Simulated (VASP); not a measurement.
Runs of VASP 6.6.1 on ZrC. The structure is that of space group Fm-3m (No. 225), or close to it. The cells are those of the table. 

| level | cell | gap on the mesh (eV) | pressure (GPa) |
| --- | --- | --- | --- |
| revPBE | a = 3.324 Å, angles 60.0°, 2 atoms | none | (b) |
| PBEsol | a = 3.290 Å, angles 60.0°, 2 atoms | none | (a) |
| revPBE | a = 3.364 Å, angles 60.0°, 2 atoms | none | (c) |
| PBEsol | a = 3.279 Å, angles 60.0°, 2 atoms | none | 5.3 |
| PBEsol | a = 3.324 Å, angles 60.0°, 2 atoms | none | -4.3 |
| revPBE | a = 3.296 Å, angles 60.0°, 2 atoms | none | 9.7 |
| revPBE | a = 3.342 Å, angles 60.0°, 2 atoms | none | 0.1 |
| PBE | a = 3.324 Å, angles 60.0°, 2 atoms | none | 1.4 |

Alike in all rows: task single point; potentials or basis VASP PAW PBE potentials, release 64 (Zr_sv, C); no spin polarisation; k mesh 8 × 8 × 8; cutoff (eV) 600; smearing gaussian 0.05 eV.

**Question.** Estimate the missing entries.

**Answer.** (a) 2.9; (b) 3.7; (c) -4.0.

Caveats: the PAW data sets were made with another functional, which shifts forces and pressure a little (at least some runs); the cell stands under pressure (at least some runs); the cell stands under tension (at least some runs).

A k mesh can miss the band edges, and the runs leave out spin-orbit coupling on Zr.

A gap of «none» marks levels without a gap at the run's occupations.

Wall times with 2 atoms in the input: PBEsol single point (3 runs), 9.7 to 19 s each; revPBE single point (4 runs), 12 to 22 s each; PBE single point, 22 s. They ran on one MPI rank of AMD EPYC (Zen 3) or Intel Xeon 8481C. Launch command: `mpirun -np 1 vasp_std > vasp.out`. This isn't a like-for-like benchmark. The hosts were shared, so the times are rough.
